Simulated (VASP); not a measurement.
Ni, 1 atom in the cell. It takes space group Fm-3m (No. 225, cubic). Conventional cell: a = 3.654 Å, b = 3.654 Å, c = 3.654 Å, α = 90.00°, β = 90.00°, γ = 90.00°. Within 3.4 Å of Ni (site symmetry m-3m) lie 12 Ni at 2.58 Å. 

| Property | Result |
| --- | --- |
| Program | VASP 6.6.1 |
| Task | single point |
| Functional | PBE |
| Potentials or basis | VASP PAW PBE potentials, release 64 (Ni) |
| Cutoff | 520 eV |
| k mesh | 24 × 24 × 24 |
| Occupations | gaussian, width 0.15 eV |
| Spin | collinear spin |
| Starting moments | [0.125] μB |
| Fixed moment | 0.125 μB |
| Dipole correction | no |
| Further INCAR settings | ALGO = Fast; EDIFF = 1e-06; NBANDS = 15 |

Potentials or basis: VASP PAW PBE potentials, release 64 (Ni).

The run is started by

```bash
$ cat potpaw_PBE.64/Ni/POTCAR > POTCAR
$ mpirun -np 1 vasp_std > vasp.out
```

Hardware: 1 thread of Intel(R) Xeon(R) 6975P-C (Granite Rapids), on a shared host.

Q: How long does it take, and how much memory?

A: It took 61 s on 1 thread of Intel(R) Xeon(R) 6975P-C (Granite Rapids), with other jobs on the host, peak memory 0.22 GiB. Counts: scf iterations 13, k points 413.
